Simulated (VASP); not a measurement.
Set up this calculation in VASP 6.6.1, as the native input.

```yaml
Task: single point
Functional: PBE
Potentials_or_basis: VASP PAW PBE potentials, release 64 (W_sv, C, Hf_pv, Cl)
Cutoff: 520 eV
k_mesh: 2 × 2 × 1
Occupations: fermi-dirac, width 0.15 eV
Spin: no spin polarisation
Dipole_correction: no
Further_INCAR_settings: LREAL = Auto; ALGO = Normal; EDIFF = 1e-06; NBANDS = 147
```

The structure of HfW12C12Cl4 lies in POSCAR:

```
HfW12C12Cl4
1.0
    5.7996800000      0.0000000000      0.0000000000
   -2.8998400000      5.0226700000      0.0000000000
    0.0000000000      0.0000000000     20.0938250000
W C Hf Cl
12 12 1 4
Direct
    0.0000000000      0.0000000000      0.0497665328
    0.0001912770      0.0204871114      0.1904614975
   -0.0208788927     -0.0011348546      0.3297281628
   -0.0000000357      0.4999930316      0.0497665328
    0.0064485349      0.5177525101      0.1932733066
   -0.0095328116      0.4970663014      0.3352522479
    0.4999931031      0.0000000000      0.0497665328
    0.5024946608      0.0199694585      0.1936863688
    0.4920593370      0.0206862087      0.3337542753
    0.4999930673      0.4999930316      0.0497665328
    0.5115407617      0.5250195613      0.1875202954
    0.4955831040      0.5127949875      0.3331421469
    0.3333287235      0.1666643439      0.1203752894
    0.3174838904      0.1725974432      0.2594030753
    0.3267858780      0.1665448855      0.3873279478
    0.3333286877      0.6666573755      0.1203752894
    0.3375409500      0.6859100837      0.2574173907
    0.3415598286      0.6789814979      0.3855512825
    0.8333390689      0.1666643439      0.1203752894
    0.8222148832      0.1785902717      0.2546503714
    0.8271915216      0.1720598805      0.3890050799
    0.8333217908      0.6666573755      0.1203752894
    0.8342027471      0.6799371649      0.2576662233
    0.8320524450      0.6737054196      0.3864620101
    0.6650854363      0.4292935829      0.6616908428
    0.7261576431      0.2640428298      0.5568078751
    1.0029502107      0.8594233744      0.6694743286
    0.3017136180      0.5091116876      0.6672746478
    0.5632183486      0.1979027091      0.7669072464
```

These files were run (other wordings do the same):

INCAR

```
SYSTEM = HfW12C12Cl4
  PREC = Accurate
  ENCUT = 520
  EDIFF = 1E-6
  ISMEAR = -1
  SIGMA = 0.15
  LREAL = Auto
  LASPH = .TRUE.
  NELM = 60
  ALGO = Normal
  ISIF = 2
  LWAVE = .FALSE.
  LCHARG = .TRUE.
  GGA = PE
  LELF = .TRUE.
  LVHAR = .TRUE.
  NBANDS = 147
  LUSENCCL = .FALSE.
```

KPOINTS

```
regular mesh
0
G
  2 2 1
  0 0 0
```

Potentials or basis: VASP PAW PBE potentials, release 64 (W_sv, C, Hf_pv, Cl).

Run with:

```bash
$ cat potpaw_PBE.64/W_sv/POTCAR potpaw_PBE.64/C/POTCAR potpaw_PBE.64/Hf_pv/POTCAR potpaw_PBE.64/Cl/POTCAR > POTCAR
$ mpirun -np 1 vasp_std > vasp.out
```

Results of the run:

The largest force is 3.281 eV/Å. The band gap on the k mesh is zero (bands 127 and 128 overlap by 0.42 eV).

Caveat: the k points lie up to 0.63 Å⁻¹ apart; there is no dipole correction, which matters where the two faces differ; spin-orbit coupling is left out, which moves the levels of the heavy elements.

It took 3.7 min on 1 × NVIDIA H100 80GB with 1 thread of AMD EPYC 7R13 Processor (Zen 3), with other jobs on the host, peak memory 1.7 GiB.
